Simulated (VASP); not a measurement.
A run of VASP 6.6.1:

File INCAR:

```
PREC = Accurate
ENCUT = 520
EDIFF = 1E-8
ISMEAR = -1
SIGMA = 0.03
LREAL = False
LASPH = True
NELM = 60
ALGO = Normal
ISIF = 2
LWAVE = False
LCHARG = False
GGA = PE
LEFG = True
NBANDS = 16
```

The input KPOINTS:

```
Automatic mesh
0
Gamma
  11 11 11
```

File POSCAR:

```
InP
1.0
   -0.0285500000      2.8407250000      2.8407250000
    2.8407250000     -0.0285500000      2.8407250000
    2.8407250000      2.8407250000     -0.0285500000
In P
1 1
Direct
    0.0000000000      0.0000000000      0.0000000000
    0.5000000000      0.5000000000      0.5000000000
```

Potentials or basis: VASP PAW PBE potentials, release 64 (In_d, P).

The run is started by

```console
$ cat potpaw_PBE.64/In_d/POTCAR potpaw_PBE.64/P/POTCAR > POTCAR
$ mpirun -np 1 vasp_std > vasp.out
```

Hardware: 1 thread of Intel(R) Xeon(R) 6975P-C (Granite Rapids), on a shared host.

Q: How long does it take, and how much memory?

A: Wall time 60 s on 1 thread of Intel(R) Xeon(R) 6975P-C (Granite Rapids), with other jobs on the host, peak memory 0.24 GiB. Counts: scf iterations 15, k points 146.
